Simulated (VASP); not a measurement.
# FeSi16 (a cell with a defect) in VASP: notebook

FeSi16 (a cell with a defect) is run at these levels: PBE+D3(BJ); tasks: relaxation of the atoms, single point.

All numbers are computed with VASP 6.6.1; they aren't measurements. Logs are shortened: lines on timing, memory, paths and dates and some standing lists are left out, and cuts for length are marked.

### 1 The cell of the first run

The cell holds a defect, 17 atoms: a = 7.679 Å, b = 7.679 Å, c = 7.679 Å, α = 60.00°, β = 60.00°, γ = 60.00°.

### 2 Relaxation of the atoms, PBE+D3(BJ), collinear spin, ferromagnetic start

File INCAR:

```
  PREC = Accurate
  ENCUT = 520
  EDIFF = 1E-6
  ISMEAR = -1
  SIGMA = 0.05
  LREAL = Auto
  LASPH = T
  NELM = 150
  ALGO = Normal
  ISIF = 2
  LWAVE = F
  LCHARG = F
  ISPIN = 2
  MAGMOM = 0 0 0 0 0 0 0 0 0 0 0 0 0 0 0 0 2.5
  LORBIT = 11
  LMAXMIX = 4
  GGA = PE
  IVDW = 12
  IBRION = 2
  NSW = 45
  EDIFFG = -0.08
  KPAR = 2
```

File KPOINTS:

```
regular mesh
0
Gamma
  2 2 2
```

File POSCAR:

```
FeSi16
1.0
    0.0000000000      5.4300000000      5.4300000000
    5.4300000000      0.0000000000      5.4300000000
    5.4300000000      5.4300000000      0.0000000000
Si Fe
16 1
Direct
    0.0000000000      0.0000000000      0.0000000000
    0.1250000000      0.1250000000      0.1250000000
    0.0000000000      0.0000000000      0.5000000000
    0.1250000000      0.1250000000      0.6250000000
    0.0000000000      0.5000000000      0.0000000000
    0.1250000000      0.6250000000      0.1250000000
    0.0000000000      0.5000000000      0.5000000000
    0.1250000000      0.6250000000      0.6250000000
    0.5000000000      0.0000000000      0.0000000000
    0.6250000000      0.1250000000      0.1250000000
    0.5000000000      0.0000000000      0.5000000000
    0.6250000000      0.1250000000      0.6250000000
    0.5000000000      0.5000000000      0.0000000000
    0.6250000000      0.6250000000      0.1250000000
    0.5000000000      0.5000000000      0.5000000000
    0.6250000000      0.6250000000      0.6250000000
    0.2604105000      0.2506333000      0.7429773000
```

Potentials or basis: VASP PAW PBE potentials, release 64 (Si, Fe).

The run is started by

```bash
$ cat potpaw_PBE.64/Si/POTCAR potpaw_PBE.64/Fe/POTCAR > POTCAR
$ mpirun -np 4 vasp_std > vasp.out
```

OUTCAR:

```text
PREC = Accurate
   ENCUT = 520
   EDIFF = 1E-6
   ISMEAR = -1
   LREAL = Auto
   LASPH = T
   NELM = 150
   ISIF = 2
   ISPIN = 2
   LORBIT = 11
   GGA = PE
   IVDW = 12
   IBRION = 2
   NSW = 45
   EDIFFG = -0.08
 IVDW          = 12

 ion  position               nearest neighbor table
   1  0.000  0.000  0.000-   2 2.35   4 2.35   6 2.35  10 2.35  17 2.78
   2  0.125  0.125  0.125-   1 2.35   3 2.35   5 2.35   9 2.35  17 2.40
   3  0.000  0.000  0.500-   2 2.35   4 2.35   8 2.35  12 2.35
   4  0.125  0.125  0.625-   1 2.35   3 2.35   7 2.35  11 2.35  17 2.38
   5  0.000  0.500  0.000-   2 2.35   6 2.35   8 2.35  14 2.35  17 2.75
   6  0.125  0.625  0.125-   1 2.35   5 2.35   7 2.35  13 2.35
   7  0.000  0.500  0.500-   4 2.35   6 2.35   8 2.35  16 2.35  17 2.73
   8  0.125  0.625  0.625-  17 2.35   5 2.35   7 2.35  15 2.35   3 2.35
   9  0.500  0.000  0.000-   2 2.35  10 2.35  12 2.35  14 2.35  17 2.70
  10  0.625  0.125  0.125-   1 2.35   9 2.35  11 2.35  13 2.35
  11  0.500  0.000  0.500-   4 2.35  10 2.35  12 2.35  16 2.35  17 2.68
  12  0.625  0.125  0.625-  17 2.29   9 2.35  11 2.35  15 2.35   3 2.35
  13  0.500  0.500  0.000-   6 2.35  10 2.35  14 2.35  16 2.35
  14  0.625  0.625  0.125-   5 2.35   9 2.35  13 2.35  15 2.35
  15  0.500  0.500  0.500-   8 2.35  12 2.35  14 2.35  16 2.35  17 2.66
  16  0.625  0.625  0.625-   7 2.35  11 2.35  13 2.35  15 2.35
  17  0.260  0.251  0.743-  12 2.29   8 2.35   4 2.38   2 2.40  15 2.66  11 2.68   9 2.70   7 2.73
                             5 2.75   1 2.78

  LATTYP: Found a face centered cubic cell.
 ALAT       =    10.8600000000

  Lattice vectors:

 A1 = (   0.0000000000,   5.4300000000,   5.4300000000)
 A2 = (   5.4300000000,   0.0000000000,   5.4300000000)
 A3 = (   5.4300000000,   5.4300000000,   0.0000000000)

Analysis of symmetry for initial positions (statically):
=====================================================================
 Subroutine PRICEL returns:
 Original cell was already a primitive cell.

 Routine SETGRP: Setting up the symmetry group for a
 face centered cubic supercell.

 Subroutine GETGRP returns: Found  1 space group operations
 (whereof  1 operations were pure point group operations)
 out of a pool of 48 trial point group operations.

The static configuration has the point symmetry C_1 .

Analysis of symmetry for dynamics (positions and initial velocities):
=====================================================================
 Subroutine PRICEL returns:
 Original cell was already a primitive cell.

 Routine SETGRP: Setting up the symmetry group for a
 face centered cubic supercell.

 Subroutine GETGRP returns: Found  1 space group operations
 (whereof  1 operations were pure point group operations)
 out of a pool of 48 trial point group operations.

The dynamic configuration has the point symmetry C_1 .

Analysis of structural, dynamic, and magnetic symmetry:
=====================================================================
 Subroutine PRICEL returns:
 Original cell was already a primitive cell.

 Routine SETGRP: Setting up the symmetry group for a
 face centered cubic supercell.

 Subroutine GETGRP returns: Found  1 space group operations
 (whereof  1 operations were pure point group operations)
 out of a pool of 48 trial point group operations.

The overall configuration has the point symmetry C_1 .

 Subroutine INISYM returns: Found  1 space group operations
 (whereof  1 operations are pure point group operations),
 and found     1 'primitive' translations

----------------------------------------------------------------------------------------

                                     Primitive cell

  volume of cell :     320.2060

  direct lattice vectors                    reciprocal lattice vectors
     0.000000000  5.430000000  5.430000000    -0.092081031  0.092081031  0.092081031
     5.430000000  0.000000000  5.430000000     0.092081031 -0.092081031  0.092081031
     5.430000000  5.430000000  0.000000000     0.092081031  0.092081031 -0.092081031

  length of vectors
     7.679179644  7.679179644  7.679179644     0.159489025  0.159489025  0.159489025

  position of ions in fractional coordinates (direct lattice)
     0.000000000  0.000000000  0.000000000
     0.125000000  0.125000000  0.125000000
     0.000000000  0.000000000  0.500000000
     0.125000000  0.125000000  0.625000000
     0.000000000  0.500000000  0.000000000
     0.125000000  0.625000000  0.125000000
[... 9 lines left out ...]
     0.625000000  0.625000000  0.625000000
     0.260410500  0.250633300  0.742977300

  ion indices of the primitive-cell ions
   primitive index   ion index
                 1           1
                 2           2
                 3           3
                 4           4
                 5           5
                 6           6
[... 9 lines left out ...]
                16          16
                17          17

[... 46 lines left out ...]
   ISTART =      0    job   : 0-new  1-cont  2-samecut
   ICHARG =      2    charge: 1-file 2-atom 10-const
   ISPIN  =      2    spin polarized calculation?
   LNONCOLLINEAR =      F non collinear calculations
   LSORBIT =      F    spin-orbit coupling
   LASPH  =      T    aspherical Exc in radial PAW
   ENCUT  =  520.0 eV  38.22 Ry    6.18 a.u.  14.28 14.28 14.28*2*pi/ulx,y,z
   NELM   =    150;   NELMIN=  2; NELMDL= -5     # of ELM steps
   EDIFF  = 0.1E-05   stopping-criterion for ELM
   LREAL  =      T    real-space projection
   EDIFFG = -.8E-01   stopping-criterion for IOM
   NSW    =     45    number of steps for IOM
   IBRION =      2    ionic relax: 0-MD 1-quasi-New 2-CG
   NFREE  =      1    steps in history (QN), initial steepest desc. (CG)
   ISIF   =      2    stress and relaxation
   ISYM   =      2    0-nonsym 1-usesym 2-fastsym
   POTIM  = 0.5000    time-step for ionic-motion
   TEBEG  =    0.0;   TEEND  =   0.0 temperature during run
   PSTRESS=    0.0 pullay stress
   NELECT =      72.0000    total number of electrons
   NUPDOWN=      -1.0000    fix difference up-down
   EMIN   =  10.00;   EMAX   =-10.00  energy-range for DOS
   EFERMI =   0.00;   METHOD = LEGACY
   ISMEAR =    -1;   SIGMA  =   0.05  broadening in eV -4-tet -1-fermi 0-gaus
   EFERMI_NEDOS =   21; number of points for ismear=-14 and -15
   IALGO  =     38    algorithm
   IMIX   =      4    mixing-type and parameters
     AMIX     =   0.40;   BMIX     =  1.00
     AMIX_MAG =   1.60;   BMIX_MAG =  1.00
  volume/ion in A,a.u.               =      18.84       127.11
  Fermi-wavevector in a.u.,A,eV,Ry     =   0.995503  1.881228 13.483726  0.991026
  Thomas-Fermi vector in A             =   2.127527
   LORBIT       =     11    0 simple, 1 ext, 2 COOP (PROOUT), +10 PAW based schemes
   GGA     = PE    functional components
   LHFCALC =     F    Hartree Fock is set to
   AEXX    =    0.0000 exact exchange contribution
   IVDW    =    12    specifies the selected vdW correction
   LEPSILON=     F    determine dielectric tensor
   LRPA    =     F    only Hartree local field effects (RPA)
 conjugate gradient relaxation of ions
 spin polarized calculation
  energy-cutoff  :      520.00
  volume of cell :      320.21
 maximum number of plane-waves:      8646
 NGX is ok and might be reduce to    60

--------------------------------------- Ionic step        1  -------------------------------------------

 number of electron      72.0000004 magnetization       2.1787852

 Free energy of the ion-electron system (eV)
  ---------------------------------------------------
  ext. energy  EPLUGINS =         0.00000000
  ---------------------------------------------------
  free energy    TOTEN  =       -92.28820874 eV

  energy without entropy =      -92.23951607  energy(sigma->0) =      -92.26386240

------------------------ aborting loop because EDIFF is reached ----------------------------------------

 Edisp (eV)   -5.51547

 E8    (eV) :    -2.2920
[... 266 lines left out ...]
--------------------------------------- Ionic step        6  -------------------------------------------

 number of electron      72.0000001 magnetization       2.2051154

 Free energy of the ion-electron system (eV)
  ---------------------------------------------------
  ext. energy  EPLUGINS =         0.00000000
  ---------------------------------------------------
  free energy    TOTEN  =       -92.33113777 eV

  energy without entropy =      -92.28048443  energy(sigma->0) =      -92.30581110

 E-fermi :   6.3725     XC(G=0):  -9.6835

 val. band max:        6.3428483165   @ k =   0.0000   0.0000   0.0000
 cond. band min:       6.4724049486   @ k =   0.5000   0.5000   0.0000
 fundamental gap:      0.1295566321
 Fermi energy:         6.3725398919

 spin component 1

 k-point     1 :       0.0000    0.0000    0.0000
  band No.  band energies     occupation
      1      -6.0134      1.00000
      2      -3.6433      1.00000
      3      -3.6397      1.00000
      4      -3.6392      1.00000
      5      -3.6389      1.00000
      6      -2.0300      1.00000
[... 381 lines left out ...]
     45       9.2671      0.00000
     46      10.3026      0.00000
 Fermi energy:         6.3725398919

 spin component 2

 k-point     1 :       0.0000    0.0000    0.0000
  band No.  band energies     occupation
      1      -5.9769      1.00000
      2      -3.6118      1.00000
      3      -3.6037      1.00000
      4      -3.6030      1.00000
      5      -3.6028      1.00000
      6      -2.0018      1.00000
[... 429 lines left out ...]
  FREE ENERGIE OF THE ION-ELECTRON SYSTEM (eV)
  ---------------------------------------------------
  free  energy   TOTEN  =       -97.8459398097 eV

  energy  without entropy=      -97.7952864715  energy(sigma->0) =      -97.82061314

 reached required accuracy - stopping structural energy minimisation

 total charge

# of ion       s       p       d       tot
------------------------------------------
    1        0.734   0.952   0.000   1.686
    2        0.732   0.963   0.000   1.696
    3        0.761   0.929   0.000   1.691
    4        0.733   0.963   0.000   1.696
    5        0.734   0.952   0.000   1.686
    6        0.741   0.949   0.000   1.690
[... 9 lines left out ...]
   16        0.741   0.948   0.000   1.689
   17        0.374   0.415   6.522   7.311
--------------------------------------------------
tot         12.171  15.667   6.522  34.360

 magnetization (x)

# of ion       s       p       d       tot
------------------------------------------
    1       -0.000   0.002   0.000   0.002
    2        0.001   0.033   0.000   0.034
    3       -0.000  -0.001   0.000  -0.002
    4        0.001   0.033   0.000   0.034
    5       -0.000   0.003   0.000   0.002
    6        0.001   0.008   0.000   0.009
[... 9 lines left out ...]
   16        0.001   0.008   0.000   0.010
   17        0.012   0.010   1.735   1.757
--------------------------------------------------
tot          0.021   0.189   1.735   1.944
```

It took 4.8 min on 4 MPI ranks of Intel Xeon 6975P-C (Granite Rapids), shared host; peak memory 0.48 GiB.

What came out:

```yaml
Free_energy: -97.8459 eV
Energy_gained_by_relaxing: 2.5 meV/atom
Ionic_steps: 6
Pressure_after_relaxing: -0.4 GPa
Largest_force_after_relaxing: 0.059 eV/Å
Net_moment: 2.21 μB per cell
Site_moments: Si +0.00, +0.03, -0.00, +0.01, +0.04 (each value once); Fe +1.76 μB
Valence_electrons_inside_the_program's_atomic_spheres: Si 1.69, 1.70, 1.71, 1.68 (each value once); Fe 7.31
Dispersion_energy_per_atom: -0.324 eV
```

Forces in eV/Å, atoms in the order of the input:
```
Si  -0.002 -0.003  0.009
Si  -0.008 -0.003  0.012
Si   0.011 -0.010 -0.016
Si  -0.001  0.005  0.011
Si  -0.010 -0.008  0.007
Si   0.012 -0.009 -0.016
Si   0.005  0.011  0.004
Si  -0.005  0.002  0.007
Si  -0.015 -0.013  0.015
Si  -0.009  0.012 -0.022
Si   0.014  0.012  0.012
Si  -0.017  0.014  0.022
Si  -0.003  0.001  0.006
Si   0.022  0.016  0.007
Si  -0.008  0.008 -0.015
Si  -0.015 -0.022  0.009
Fe   0.029 -0.013 -0.050
```

Step by step:
| step | energy change (eV) | largest force (eV/Å) | pressure (GPa) |
| --- | --- | --- | --- |
| 1 | 0.0000 | 0.7691 | -0.20 |
| 2 | -0.0373 | 0.1711 | -0.41 |
| 3 | -0.0373 | 0.1793 | -0.41 |
| 4 | -0.0402 | 0.1360 | -0.41 |
| 5 | -0.0407 | 0.1290 | -0.42 |
| 6 | -0.0423 | 0.0594 | -0.40 |

Final structure:
```
CELL_PARAMETERS angstrom
0.00000 5.43000 5.43000
5.43000 0.00000 5.43000
5.43000 5.43000 0.00000
ATOMIC_POSITIONS crystal
Si 0.99904 0.99891 0.00094
Si 0.12432 0.12438 0.12687
Si 0.00224 0.00006 0.49857
Si 0.12411 0.12418 0.62424
Si 0.99907 0.50125 0.00079
Si 0.12735 0.62422 0.12420
Si 0.99908 0.50118 0.49886
Si 0.12379 0.62843 0.62390
Si 0.50162 0.99900 0.00044
Si 0.62422 0.12741 0.12417
Si 0.50156 0.99899 0.49889
Si 0.63034 0.12318 0.62325
Si 0.49996 0.49998 0.00005
Si 0.62422 0.62421 0.12411
Si 0.50146 0.50073 0.49889
Si 0.62421 0.62418 0.62749
Fe 0.25382 0.25033 0.74732
```

Levels at points of the mesh, in eV from the Fermi level:
Spin up:
```
           k point  band 35  band 36  band 37  band 38  band 39  band 40
(0.00, 0.00, 0.00)    -0.25    -0.17    -0.16    -0.14     0.54     0.54
(0.50, 0.00, 0.00)    -0.84    -0.33    -0.33     0.72     1.26     1.30
(0.00, 0.50, 0.00)    -0.84    -0.32    -0.32     0.73     1.24     1.30
(0.00, 0.00, 0.50)    -0.84    -0.32    -0.32     0.74     1.23     1.30
(0.50, 0.50, 0.50)    -0.84    -0.32    -0.32     0.73     1.24     1.30
(0.50, 0.50, 0.00)    -0.87    -0.86    -0.24     0.75     1.24     2.03
(0.00, 0.50, 0.50)    -0.87    -0.86    -0.24     0.75     1.24     2.03
(0.50, 0.00, 0.50)    -0.87    -0.86    -0.25     0.75     1.24     2.03
```
Spin down:
| k point | band 31 | band 32 | band 33 | band 34 | band 35 | band 36 | band 37 | band 38 | band 39 | band 40 |
| --- | --- | --- | --- | --- | --- | --- | --- | --- | --- | --- |
| (0.00, 0.00, 0.00) | -0.86 | -0.85 | -0.08 | -0.07 | -0.06 | -0.03 | 0.35 | 0.35 | 0.97 | 0.98 |
| (0.50, 0.00, 0.00) | -1.08 | -1.08 | -0.69 | -0.16 | -0.14 | 0.61 | 0.62 | 0.83 | 1.36 | 1.40 |
| (0.00, 0.50, 0.00) | -1.08 | -1.07 | -0.69 | -0.15 | -0.13 | 0.61 | 0.62 | 0.85 | 1.35 | 1.40 |
| (0.00, 0.00, 0.50) | -1.08 | -1.08 | -0.69 | -0.14 | -0.12 | 0.61 | 0.62 | 0.85 | 1.33 | 1.40 |
| (0.50, 0.50, 0.50) | -1.08 | -1.07 | -0.69 | -0.15 | -0.12 | 0.61 | 0.62 | 0.85 | 1.34 | 1.40 |
| (0.50, 0.50, 0.00) | -1.68 | -1.54 | -0.91 | -0.11 | -0.08 | 0.10 | 1.06 | 1.25 | 1.48 | 2.05 |
| (0.00, 0.50, 0.50) | -1.69 | -1.54 | -0.91 | -0.11 | -0.09 | 0.10 | 1.06 | 1.24 | 1.48 | 2.05 |
| (0.50, 0.00, 0.50) | -1.69 | -1.54 | -0.91 | -0.10 | -0.10 | 0.10 | 1.06 | 1.24 | 1.48 | 2.05 |

Caveat: the k points lie up to 0.50 Å⁻¹ apart; the relaxation stopped at a loose force limit of 0.08 eV/Å, so its end isn't a converged minimum.

### 3 Single point, PBE+D3(BJ), collinear spin, ferromagnetic start

File INCAR:

```
PREC = Accurate
ENCUT = 520
EDIFF = 1E-7
ISMEAR = -1
SIGMA = 0.05
LREAL = Auto
LASPH = T
NELM = 150
ALGO = Normal
ISIF = 2
LWAVE = F
LCHARG = F
ISPIN = 2
MAGMOM = 0 0 0 0 0 0 0 0 0 0 0 0 0 0 0 0 2.5
LORBIT = 11
LMAXMIX = 4
GGA = PE
IVDW = 12
NBANDS = 54
```

KPOINTS is that of step 2.

File POSCAR:

```
FeSi16
1.0
    0.0000000000      5.4300000000      5.4300000000
    5.4300000000      0.0000000000      5.4300000000
    5.4300000000      5.4300000000      0.0000000000
Si Fe
16 1
Direct
   -0.0006433276     -0.0007196771      0.0006004829
    0.1245851033      0.1241136708      0.1274832842
    0.0015664672     -0.0001558212      0.4992240477
    0.1245941674      0.1241413828      0.6236296299
   -0.0007083051      0.5010961878      0.0005602898
    0.1271207308      0.6245081656      0.1240872123
   -0.0007500284      0.5011315491      0.4988528683
    0.1245203838      0.6280978454      0.6235787577
    0.5018154761     -0.0009245516      0.0001883813
    0.6245836109      0.1273001204      0.1239616383
    0.5018323797     -0.0009628071      0.4987261778
    0.6296777592      0.1237034225      0.6231927345
    0.4999293820      0.5000843032     -0.0000513208
    0.6245229681      0.6243093667      0.1239103908
    0.5017717367      0.5007260040      0.4986721754
    0.6244863195      0.6242758993      0.6271659581
    0.2515056765      0.2499082394      0.7491945918
```

Potentials or basis: VASP PAW PBE potentials, release 64 (Si, Fe).

The run is started by

```bash
$ cat potpaw_PBE.64/Si/POTCAR potpaw_PBE.64/Fe/POTCAR > POTCAR
$ mpirun -np 1 vasp_std > vasp.out
```

Wall time 9.3 min (1 thread of Intel Xeon Platinum 8488C (Sapphire Rapids), shared host); peak memory 0.72 GiB.

It converged, with:

* Free energy: -97.8466 eV
* Pressure: -0.4 GPa
* Largest force: 0.016 eV/Å
* Net moment: 2.20 μB per cell
* Site moments: Si +0.00, +0.03, -0.00, +0.01, +0.04 (each value once); Fe +1.76 μB
* Valence electrons inside the program's atomic spheres: Si 1.69, 1.70, 1.71 (each value once); Fe 7.31
* Dispersion energy per atom: -0.324 eV

Forces in eV/Å, atoms in the order of the input:
```
Si  -0.002  0.002  0.001
Si   0.005  0.005 -0.005
Si   0.003 -0.003 -0.004
Si  -0.005 -0.005 -0.006
Si  -0.001  0.001  0.002
Si   0.000  0.000  0.000
Si  -0.001  0.001  0.002
Si   0.007 -0.007  0.007
Si   0.000 -0.002  0.000
Si  -0.001  0.001 -0.003
Si   0.003  0.000  0.000
Si  -0.009  0.009  0.009
Si  -0.002  0.002  0.003
Si   0.004  0.002  0.002
Si   0.000  0.000 -0.004
Si  -0.003 -0.004  0.003
Fe   0.003 -0.002 -0.005
```

Levels at points of the mesh, in eV from the Fermi level:
Spin up:
```tsv
k point	band 34	band 35	band 36	band 37	band 38	band 39	band 40	band 41
(0.00, 0.00, 0.00)	-0.30	-0.25	-0.16	-0.16	-0.15	0.55	0.55	0.80
(0.50, 0.00, 0.00)	-0.85	-0.85	-0.32	-0.32	0.72	1.25	1.31	1.31
(0.00, 0.50, 0.00)	-0.85	-0.85	-0.32	-0.32	0.73	1.24	1.31	1.31
(0.00, 0.00, 0.50)	-0.85	-0.85	-0.32	-0.32	0.73	1.24	1.31	1.31
(0.50, 0.50, 0.50)	-0.85	-0.85	-0.32	-0.32	0.73	1.24	1.31	1.31
(0.50, 0.50, 0.00)	-1.46	-0.87	-0.86	-0.24	0.76	1.24	2.04	2.04
(0.00, 0.50, 0.50)	-1.46	-0.86	-0.86	-0.24	0.76	1.24	2.04	2.04
(0.50, 0.00, 0.50)	-1.46	-0.86	-0.86	-0.24	0.76	1.24	2.04	2.04
```
Spin down:
| k point | band 32 | band 33 | band 34 | band 35 | band 36 | band 37 | band 38 | band 39 |
| --- | --- | --- | --- | --- | --- | --- | --- | --- |
| (0.00, 0.00, 0.00) | -0.85 | -0.08 | -0.05 | -0.05 | -0.04 | 0.35 | 0.35 | 0.98 |
| (0.50, 0.00, 0.00) | -1.08 | -0.68 | -0.14 | -0.14 | 0.62 | 0.62 | 0.84 | 1.35 |
| (0.00, 0.50, 0.00) | -1.07 | -0.69 | -0.14 | -0.13 | 0.61 | 0.62 | 0.84 | 1.35 |
| (0.00, 0.00, 0.50) | -1.07 | -0.69 | -0.14 | -0.13 | 0.61 | 0.62 | 0.85 | 1.34 |
| (0.50, 0.50, 0.50) | -1.07 | -0.69 | -0.14 | -0.13 | 0.61 | 0.62 | 0.85 | 1.34 |
| (0.50, 0.50, 0.00) | -1.54 | -0.91 | -0.10 | -0.09 | 0.10 | 1.06 | 1.25 | 1.48 |
| (0.00, 0.50, 0.50) | -1.54 | -0.91 | -0.10 | -0.10 | 0.10 | 1.06 | 1.25 | 1.48 |
| (0.50, 0.00, 0.50) | -1.54 | -0.91 | -0.10 | -0.10 | 0.10 | 1.06 | 1.25 | 1.48 |

Caveat: the k points lie up to 0.50 Å⁻¹ apart.
